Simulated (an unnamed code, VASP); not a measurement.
**PtSe2: VASP beside the unnamed code**

```
CELL_PARAMETERS angstrom
3.72400 0.00000 0.00000
-1.86200 3.22508 0.00000
0.00000 0.00000 5.06200
ATOMIC_POSITIONS crystal
Pt 0.00000 0.00000 0.00000
Se 0.66667 0.33333 0.75000
Se 0.33333 0.66667 0.25000
```

Alike in both runs: task relaxation of cell and atoms; functional BLYP; k mesh 8 × 8 × 5; occupations fermi-dirac, width 0.05 eV; no spin polarisation.

|  | VASP | unnamed code |
| --- | --- | --- |
| version | VASP 6.6.1 | unnamed code |
| potentials or method | VASP PAW PBE potentials, release 64 (Pt, Se) | unnamed-code PAW |
| plane-wave cutoff (eV) | 600 | 420 |
| valence electrons in the cell | 22 | 50 |

The unnamed code gave:

| Quantity | Value |
| --- | --- |
| gap on the k mesh at the Fermi level, each at its own relaxed structure (eV) | 1.29 |
| relaxed volume (Å³/atom) | 38.49 |
| relaxed cell length with the largest relative difference (Å) | 9.137 |

Q: Estimate VASP's values.

A: gap on the k mesh at the Fermi level, each at its own relaxed structure (eV): 1.09; relaxed volume (Å³/atom): 31.73; relaxed cell length with the largest relative difference (Å): 7.507.

VASP's potentials were made for PBE, not for BLYP. One of these differences is far larger than is usual between the two programs; its cause wasn't traced. VASP's potentials hold 22 valence electrons a cell and the unnamed code's 50, so a difference there can come from the potentials and not from the codes.

Spin-orbit coupling is off throughout. Noted on VASP's run: the volume moved by over 15 %. Noted on the unnamed code's run: the volume moved by over 15 %; odd divisions of the mesh miss points on the zone boundary, where band edges often lie, so the gap on the mesh can be too wide; the plane-wave basis is chosen anew once the cell has moved, so the energies of steps on either side of that aren't comparable.

Cost of the runs:

|  | VASP | unnamed code |
| --- | --- | --- |
| wall time | not given | 197 s |
| run on | 1 core | 2 threads |
| processor | Intel Xeon Platinum 8559C (Emerald Rapids) | Intel Xeon at 2.5 GHz (Skylake/Cascade Lake) |
| launch command | `mpirun -np 1 vasp_std > vasp.out` | `dft run input.yaml --threads 2 --pin off --max-ram 5632MiB --backend cpu --events-out ev --progress --plain --runs-dir out` |

Each time is that of a single run on a host shared with other jobs, which can slow it. The unnamed code's time covers its whole relaxation, of 34 steps. The unnamed code was a development build. These times show the scale of the cost.
